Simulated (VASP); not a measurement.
# TiB2N3 (R-3m) in VASP: further runs, part 2 of 2

VASP 6.6.1.

## 4. Single point, PBE

This run uses another cell than the first one, of 11.51 Å³/atom.

Contents of INCAR:

```
ALGO = Normal
EDIFF = 1E-6
ENCUT = 520
GGA = PE
ISIF = 2
ISMEAR = 0
LASPH = T
LCHARG = F
LREAL = F
LWAVE = F
NBANDS = 26
NELM = 100
PREC = Accurate
SIGMA = 0.1
```

Contents of KPOINTS:

```
k-points
0
Gamma
  12 12 12
```

Contents of POSCAR:

```
TiB2N3
1.0
    2.4434981784      1.4107543311      3.3389292717
   -2.4434981784      1.4107543311      3.3389292717
    0.0000000000     -2.8215086621      3.3389292717
Ti B N
1 2 3
Direct
    0.0000000000      0.0000000000      0.0000000000
    0.7966746776      0.7966746776      0.7966746776
    0.2033253224      0.2033253224      0.2033253224
    0.5000000000      0.0000000000      0.0000000000
    0.0000000000      0.5000000000      0.0000000000
    0.0000000000      0.0000000000      0.5000000000
```

Potentials or basis: VASP PAW PBE potentials, release 64 (Ti_sv, B, N).

Run with:

```console
$ cat potpaw_PBE.64/Ti_sv/POTCAR potpaw_PBE.64/B/POTCAR potpaw_PBE.64/N/POTCAR > POTCAR
$ mpirun -np 1 vasp_std > vasp.out
```

OUTCAR:

```text
EDIFF = 1E-6
   ENCUT = 520
   GGA = PE
   ISIF = 2
   ISMEAR = 0
   LASPH = T
   LREAL = F
   NELM = 100
   PREC = Accurate

 ion  position               nearest neighbor table
   1  0.000  0.000  0.000-   2 2.04   3 2.04   6 2.19   6 2.19   4 2.19   5 2.19   5 2.19   4 2.19

   2  0.797  0.797  0.797-   4 1.46   5 1.46   6 1.46   1 2.04
   3  0.203  0.203  0.203-   4 1.46   5 1.46   6 1.46   1 2.04
   4  0.500  0.000  0.000-   2 1.46   3 1.46   1 2.19   1 2.19
   5  0.000  0.500  0.000-   2 1.46   3 1.46   1 2.19   1 2.19
   6  0.000  0.000  0.500-   2 1.46   3 1.46   1 2.19   1 2.19

  LATTYP: Found a trigonal (rhomboedric) cell.
 ALAT       =     4.3714253753
 COS(alpha) =     0.3751037809

  Lattice vectors:

 A1 = (   2.4434981784,   1.4107543311,   3.3389292717)
 A2 = (  -2.4434981784,   1.4107543311,   3.3389292717)
 A3 = (   0.0000000000,  -2.8215086621,   3.3389292717)

Analysis of symmetry for initial positions (statically):
=====================================================================
 Subroutine PRICEL returns:
 Original cell was already a primitive cell.

 Routine SETGRP: Setting up the symmetry group for a
 trigonal (rhombohedral) supercell.

 Subroutine GETGRP returns: Found 12 space group operations
 (whereof 12 operations were pure point group operations)
 out of a pool of 12 trial point group operations.

The static configuration has the point symmetry D_3d.

Analysis of symmetry for dynamics (positions and initial velocities):
=====================================================================
 Subroutine PRICEL returns:
 Original cell was already a primitive cell.

 Routine SETGRP: Setting up the symmetry group for a
 trigonal (rhombohedral) supercell.

 Subroutine GETGRP returns: Found 12 space group operations
 (whereof 12 operations were pure point group operations)
 out of a pool of 12 trial point group operations.
[... 130 lines left out ...]
  volume/ion in A,a.u.               =      11.51        77.67
  Fermi-wavevector in a.u.,A,eV,Ry     =   1.279889  2.418639 22.287907  1.638115
  Thomas-Fermi vector in A             =   2.412348
   LORBIT       =      0    0 simple, 1 ext, 2 COOP (PROOUT), +10 PAW based schemes
   GGA     = PE    functional components
   LHFCALC =     F    Hartree Fock is set to
   AEXX    =    0.0000 exact exchange contribution
   IVDW    =     0    specifies the selected vdW correction
   LEPSILON=     F    determine dielectric tensor
   LRPA    =     F    only Hartree local field effects (RPA)
 non-spin polarized calculation
 Gauss-broadening in eV      SIGMA  =   0.10
  energy-cutoff  :      520.00
  volume of cell :       69.06
 maximum number of plane-waves:      1884
 NGX is ok and might be reduce to    36

 number of electron      33.0000006 magnetization

 Free energy of the ion-electron system (eV)
  ---------------------------------------------------
  ext. energy  EPLUGINS =         0.00000000
  ---------------------------------------------------
  free energy    TOTEN  =       -47.76526708 eV

  energy without entropy =      -47.75592673  energy(sigma->0) =      -47.76059690

 E-fermi :   4.2285     XC(G=0):  -9.8178

 val. band max:        4.2062977636   @ k =  -0.3333   0.3333   0.1667
 cond. band min:       4.2351831822   @ k =  -0.1667   0.5000   0.1667
 fundamental gap:      0.0288854186
 Fermi energy:         4.2285054122

 k-point     1 :       0.0000    0.0000    0.0000
  band No.  band energies     occupation
      1     -53.5644      2.00000
      2     -29.8850      2.00000
      3     -29.8850      2.00000
      4     -29.8563      2.00000
      5     -14.1637      2.00000
      6     -11.0442      2.00000
[... 685 lines left out ...]
     25      12.7344      0.00000
     26      13.0908      0.00000

 [... further k-points ...]

------------------------ aborting loop because EDIFF is reached ----------------------------------------

  FORCE on cell =-STRESS in cart. coord.  units (eV):
  Direction    XX          YY          ZZ          XY          YZ          ZX
  --------------------------------------------------------------------------------------
  -------------------------------------------------------------------------------------
  Total        0.0591306      0.0591306      0.1325063      0.0000000      0.0000000     -0.0000000
  in kB        1.3718317      1.3718317      3.0741524      0.0000000      0.0000000     -0.0000000
  external PRESSURE =       1.9392720 kB  Pullay stress =       0.0000000 kB

 VOLUME and BASIS-vectors are now :
 -----------------------------------------------------------------------------
  energy-cutoff  :      520.00
  volume of cell :       69.06
      direct lattice vectors                 reciprocal lattice vectors
     2.443498178  1.410754331  3.338929272     0.204624667  0.118140106  0.099832403
    -2.443498178  1.410754331  3.338929272    -0.204624667  0.118140106  0.099832403
     0.000000000 -2.821508662  3.338929272     0.000000000 -0.236280213  0.099832403

 POSITION                                       TOTAL-FORCE (eV/Angst)
 -----------------------------------------------------------------------------------
      0.00000      0.00000      0.00000         0.000000      0.000000      0.000000
      0.00000      0.00000      7.98012         0.000000     -0.000000     -0.018419
      0.00000      0.00000      2.03667         0.000000      0.000000      0.018419
      1.22175      0.70538      1.66946         0.000000      0.000000      0.000000
     -1.22175      0.70538      1.66946        -0.000000      0.000000      0.000000
      0.00000     -1.41075      1.66946         0.000000      0.000000      0.000000
 -----------------------------------------------------------------------------------
    total drift:                                0.000000      0.000000     -0.000000

  FREE ENERGIE OF THE ION-ELECTRON SYSTEM (eV)
  ---------------------------------------------------
  free  energy   TOTEN  =       -47.7652670779 eV

  energy  without entropy=      -47.7559267299  energy(sigma->0) =      -47.76059690
```

OSZICAR:

```text
N       E                     dE             d eps       ncg     rms          rms(c)
DAV:   1     0.309266065190E+03    0.30927E+03   -0.15516E+04  9828   0.127E+03
DAV:   2    -0.271510334681E+02   -0.33642E+03   -0.31192E+03 11360   0.366E+02
DAV:   3    -0.596819616659E+02   -0.32531E+02   -0.31561E+02 13730   0.118E+02
DAV:   4    -0.608313353716E+02   -0.11494E+01   -0.11444E+01 14092   0.212E+01
DAV:   5    -0.608580212186E+02   -0.26686E-01   -0.26667E-01 13906   0.282E+00    0.214E+01
DAV:   6    -0.507803357320E+02    0.10078E+02   -0.41576E+01 14088   0.583E+01    0.188E+01
DAV:   7    -0.497568542907E+02    0.10235E+01   -0.38106E+01 12022   0.505E+01    0.102E+01
DAV:   8    -0.479497730707E+02    0.18071E+01   -0.20128E+00 11812   0.144E+01    0.422E+00
DAV:   9    -0.479707433441E+02   -0.20970E-01   -0.19167E+00 16078   0.998E+00    0.473E+00
DAV:  10    -0.477632031224E+02    0.20754E+00   -0.73296E-01 12096   0.633E+00    0.725E-01
DAV:  11    -0.477836394852E+02   -0.20436E-01   -0.41002E-02 12248   0.164E+00    0.127E+00
DAV:  12    -0.477649320167E+02    0.18707E-01   -0.52803E-02 12928   0.176E+00    0.706E-02
DAV:  13    -0.477653046693E+02   -0.37265E-03   -0.17840E-03 11900   0.333E-01    0.106E-01
DAV:  14    -0.477652556391E+02    0.49030E-04   -0.56393E-04 11882   0.202E-01    0.254E-02
DAV:  15    -0.477652658926E+02   -0.10253E-04   -0.35328E-05 12328   0.453E-02    0.144E-02
DAV:  16    -0.477652673415E+02   -0.14489E-05   -0.78720E-06 13942   0.236E-02    0.868E-03
DAV:  17    -0.477652670779E+02    0.26354E-06   -0.35501E-06 10628   0.104E-02
   1 F= -.47765267E+02 E0= -.47760597E+02  d E =-.934035E-02
```

stdout:

```text
POSCAR found type information on POSCAR TiB N
 POSCAR found :  3 types and       6 ions
 scaLAPACK will be used
 LDA part: xc-table for (Slater+PW92), standard interpolation
 POSCAR, INCAR and KPOINTS ok, starting setup
 FFT: planning ... GRIDC
 FFT: planning ... GRID_SOFT
 FFT: planning ... GRID
 WAVECAR not read
 entering main loop
```

It took 12 min on 1 thread of Intel Xeon 8259CL, shared host; peak memory 0.43 GiB.

Results:

* Free energy: -47.7653 eV
* Pressure: 0.2 GPa
* Largest force: 0.018 eV/Å
* Band gap on the k mesh: zero (an odd number of electrons rules out a gap without spin polarisation)

Forces on the atoms (eV/Å):
```
Ti   0.000  0.000  0.000
B    0.000  0.000 -0.018
B    0.000  0.000  0.018
N    0.000  0.000  0.000
N    0.000  0.000  0.000
N    0.000  0.000  0.000
```

Levels at points of the mesh, in eV from the Fermi level:
| k point | band 15 | band 16 | band 17 | band 18 | band 19 | band 20 |
| --- | --- | --- | --- | --- | --- | --- |
| (0.00, 0.00, 0.00) | -1.22 | -1.22 | 0.24 | 0.24 | 0.67 | 1.68 |
| (0.50, 0.00, 0.00) | -2.81 | -1.24 | -0.27 | 0.60 | 1.42 | 1.71 |
| (0.50, 0.50, 0.00) | -2.39 | -0.67 | 0.37 | 1.35 | 1.57 | 1.99 |
| (0.50, 0.50, 0.50) | -2.12 | 0.76 | 0.79 | 1.09 | 1.69 | 1.69 |

Caveat: an odd number of electrons without spin polarisation forces a metal; a magnetic or distorted state may lie lower.

## 5. Relaxation of cell and atoms, PBE, collinear spin

Contents of INCAR:

```
SYSTEM = TiB2N3
  PREC = Accurate
  ENCUT = 600
  EDIFF = 1E-7
  ISMEAR = 0
  SIGMA = 0.1
  LREAL = .FALSE.
  LASPH = .TRUE.
  NELM = 150
  ALGO = Normal
  ISIF = 3
  LWAVE = .FALSE.
  LCHARG = .FALSE.
  ISPIN = 2
  MAGMOM = 1 0 0 0 0 0
  LORBIT = 11
  LMAXMIX = 4
  GGA = PE
  IBRION = 2
  NSW = 90
  EDIFFG = -0.04
```

Contents of KPOINTS:

```
regular mesh
0
G
  6 6 6
  0 0 0
```

Contents of POSCAR:

```
TiB2N3
1.0
    2.1616433300      1.2480253600      3.5126275500
   -2.1616433300      1.2480253600      3.5126275500
    0.0000000000     -2.4960507100      3.5126275500
Ti B N
1 2 3
Direct
    0.0000000000      0.0000000000      0.0000000000
    0.6170832500      0.6170832500      0.6170832500
    0.3829167500      0.3829167500      0.3829167500
    0.5000000000      0.0000000000      0.0000000000
    0.0000000000      0.5000000000      0.0000000000
    0.0000000000      0.0000000000      0.5000000000
```

Run with:

```console
$ cat potpaw_PBE.64/Ti_sv/POTCAR potpaw_PBE.64/B/POTCAR potpaw_PBE.64/N/POTCAR > POTCAR
$ mpirun -np 1 vasp_std > vasp.out
```

It took 66 min on 1 thread of Intel Xeon 8259CL, shared host; peak memory 0.31 GiB.

It converged, with:

```yaml
Free_energy: -40.4628 eV
Relaxed_volume: 9.44 Å³/atom
Relaxed_cell: a = 3.841 Å, b = 3.841 Å, c = 3.841 Å, α = 90.65°, β = 90.65°, γ = 90.65°
Space_group_after_relaxing_to_0.1_Å: R-3m (No. 166)
Energy_gained_by_relaxing: 948.3 meV/atom
Ionic_steps: 28
Pressure_after_relaxing: -0.2 GPa
Largest_force_after_relaxing: 0.013 eV/Å
Net_moment: 0.00 μB per cell
Valence_electrons_inside_the_program's_atomic_spheres: Ti 10.86; B 1.38; N 3.64
```

Forces on the atoms (eV/Å):
```
Ti   0.000  0.000  0.000
B    0.000  0.000  0.013
B    0.000  0.000 -0.013
N    0.000  0.000  0.000
N    0.000  0.000  0.000
N    0.000  0.000  0.000
```

Stress tensor (GPa, compression positive):
```
-0.16  0.00  0.00
 0.00 -0.16  0.00
 0.00  0.00 -0.31
```

Step by step:
```tsv
step	energy change (eV)	largest force (eV/Å)	pressure (GPa)	volume (Å³)
1	0.0000	0.4290	-11.34	56.86
2	-0.4137	0.7814	5.70	51.47
3	-0.4224	0.8147	8.89	50.75
4	-0.7852	1.1770	14.93	50.35
5	-1.0390	4.2235	49.57	48.09
6	-1.1214	1.3193	23.53	49.72
7	-1.3725	0.0908	33.56	48.99
8	-1.3422	1.4999	40.47	48.56
9	-1.3770	0.8185	37.77	48.73
10	-1.4869	1.5814	37.06	49.16
11	-1.5775	4.1199	36.67	50.23
12	-1.8359	3.8960	30.71	51.33
13	-2.4258	3.4446	15.35	54.71
14	-2.9290	2.6485	-7.39	61.78
15	-3.1053	2.2864	-8.17	61.80
16	-3.6393	1.7773	-10.77	61.80
17	-4.7630	1.5181	-13.91	61.58
18	-4.9464	2.6824	-8.05	60.22
19	-5.3633	0.9019	-14.23	61.19
20	-5.4754	0.3782	-12.84	60.78
21	-5.4870	0.1858	-13.62	60.95
22	-5.6519	0.4867	3.08	55.96
23	-5.6686	0.3053	-1.18	57.03
24	-5.6860	0.0195	-0.29	56.70
25	-5.6872	0.0802	0.05	56.57
26	-5.6878	0.0693	0.01	56.58
27	-5.6889	0.0424	-0.09	56.61
28	-5.6897	0.0127	-0.21	56.66
```

Final structure:
```cif
data_structure
_symmetry_space_group_name_H-M 'P 1'
_symmetry_Int_Tables_number 1
_cell_length_a 3.8411
_cell_length_b 3.8411
_cell_length_c 3.8411
_cell_angle_alpha 90.653
_cell_angle_beta 90.653
_cell_angle_gamma 90.653
_cell_volume 56.66
loop_
_atom_site_label
_atom_site_type_symbol
_atom_site_fract_x
_atom_site_fract_y
_atom_site_fract_z
_atom_site_occupancy
Ti1 Ti 0.00000 0.00000 0.00000 1
B1 B 0.66033 0.66033 0.66033 1
B2 B 0.33967 0.33967 0.33967 1
N1 N 0.50000 0.00000 0.00000 1
N2 N 0.00000 0.50000 0.00000 1
N3 N 0.00000 0.00000 0.50000 1
```

Levels at points of the mesh, in eV from the Fermi level:
Spin up:
| k point | band 14 | band 15 | band 16 | band 17 | band 18 | band 19 |
| --- | --- | --- | --- | --- | --- | --- |
| (0.00, 0.00, 0.00) | -1.06 | -0.41 | 0.29 | 0.49 | 0.49 | 2.01 |
| (0.50, 0.00, 0.00) | -2.09 | -0.34 | -0.02 | 0.26 | 0.45 | 1.90 |
| (0.50, 0.50, 0.00) | -2.48 | -2.42 | -1.20 | 0.39 | 1.34 | 3.37 |
| (0.50, 0.50, 0.50) | -4.13 | -0.03 | -0.03 | 1.28 | 2.69 | 3.26 |
Spin down:
```csv
k point,band 12,band 13,band 14,band 15,band 16,band 17,band 18,band 19,band 20,band 21
"(0.00, 0.00, 0.00)",-2.40,-2.40,-1.06,-0.41,0.29,0.49,0.49,2.01,2.01,2.97
"(0.50, 0.00, 0.00)",-3.92,-2.58,-2.09,-0.34,-0.02,0.26,0.45,1.90,2.84,3.65
"(0.50, 0.50, 0.00)",-3.50,-3.45,-2.48,-2.42,-1.20,0.39,1.34,3.37,3.90,4.39
"(0.50, 0.50, 0.50)",-4.79,-4.13,-4.13,-0.03,-0.03,1.28,2.69,3.26,3.93,3.93
```

## 6. Summary

| task | spin | cell | k mesh | cutoff (eV) | gap on the mesh (eV) | pressure (GPa) | moment (μB) | largest force (eV/Å) |
| --- | --- | --- | --- | --- | --- | --- | --- | --- |
| single point | collinear | a = 4.309 Å, angles 60.2°, 6 atoms, atomic positions A | 6 × 6 × 6 | 520 | none | -11.2 | 0.00 | 0.43 |
| single point | collinear | a = 4.372 Å, angles 68.0°, 6 atoms, atomic positions B | 6 × 6 × 6 | 520 | none | 0.2 | 0.00 | 0.02 |
| single point | off | a = 4.371 Å, angles 68.0°, 6 atoms, atomic positions B | 12 × 12 × 12 | 520 | none | 0.2 | - | 0.02 |
| relaxation of cell and atoms | collinear | relaxed from a = 4.309 Å, angles 60.2°, 6 atoms, atomic positions A | 6 × 6 × 6 | 600 | none | -0.2 | 0.00 | 0.01 |

Alike in all rows: level PBE; potentials or basis VASP PAW PBE potentials, release 64 (Ti_sv, B, N); smearing gaussian 0.1 eV.

Caveats: the stress differs along the axes, from -23 to -5 GPa (at least some runs); an odd number of electrons without spin polarisation forces a metal (at least some runs); a magnetic or distorted state may lie lower (at least some runs).

Total energies depend on the potentials used, so only differences within one code and one set of settings carry meaning.

The gap in the log of VASP goes by the Fermi energy; the results here count the filled bands.